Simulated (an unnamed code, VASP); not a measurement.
**Fe in VASP and in the unnamed code**

The input INCAR:

```
PREC = Accurate ; ENCUT = 690
EDIFF = 1E-6 ; ISMEAR = 0
SIGMA = 0.05 ; LREAL = F
LASPH = T ; NELM = 200
ALGO = Normal ; ISIF = 2
LWAVE = F ; LCHARG = T
ISPIN = 2 ; MAGMOM = 2.25
LORBIT = 11 ; LMAXMIX = 4
LELF = T ; LVHAR = T
NBANDS = 18 ; GGA_COMPAT = F
```

KPOINTS

```
Automatic mesh
0
Gamma
  22 22 22
```

The input POSCAR:

```
Fe
1.0
   -1.3929446329      1.3929446329      1.3929446329
    1.3929446329     -1.3929446329      1.3929446329
    1.3929446329      1.3929446329     -1.3929446329
Fe
1
Direct
    0.0000000000      0.0000000000      0.0000000000
```

Input for the unnamed code:

```yaml
crystal:
  lattice:
    - [-1.3929446329, 1.3929446329, 1.3929446329]
    - [1.3929446329, -1.3929446329, 1.3929446329]
    - [1.3929446329, 1.3929446329, -1.3929446329]
  atoms:
    - { symbol: Fe, position: [0.0, 0.0, 0.0], spin: 2.25 }
basis:
  ecutwfc: 420
  ecutrho_ratio: 4
kpoints:
  mp_grid: { grid: [22, 22, 22] }
hamiltonian:
  xc: lda
scf:
  occupations: { method: gaussian, width: 0.05 }
output:
  forces: true
  stress: true
  eigenvalues: true
  populations: true
magnetization:
  spin_polarized: true
```

Alike in both runs: task single point; functional LDA; k mesh 22 × 22 × 22; occupations gaussian, width 0.05 eV; collinear spin.

|  | VASP | unnamed code |
| --- | --- | --- |
| version | VASP 6.6.1 | unnamed code |
| potentials or method | VASP PAW LDA potentials, release 64 (Fe_sv) | scalar-relativistic, plane waves, PAW |
| plane-wave cutoff (eV) | 690 | 420 |
| valence electrons in the cell | 16 | 16 |

|  | VASP | unnamed code | unnamed code less VASP |
| --- | --- | --- | --- |
| gap on the k mesh at the Fermi level (eV) | none | none | - |
| pressure (GPa) | -10.8 | -7.8 | +3.04 |
| net moment per atom (μB) | 2.03 | 2.11 | +0.086 |
| size of the moment on the site where the two differ most (μB) | 1.99 | 2.11 | +0.124 |

LDA's correlation is that of Perdew and Zunger in VASP and of Perdew and Wang (1992) in the unnamed code. Site moments also hang on the region over which each program counts them. A gap of «none» marks a metal or a gap that the smearing closes.

Run times:

- unnamed code: 13 s of wall time on 1 thread of an Intel Xeon at 2.7 GHz, started by `dft run input.yaml --threads 1 --pin off --max-ram 2560MiB --backend cpu --events-out ev --progress --plain --runs-dir out`.

Each time is that of a single run on a host shared with other jobs, which can slow it. A time includes anything else that the run computed. The unnamed code was a development build.
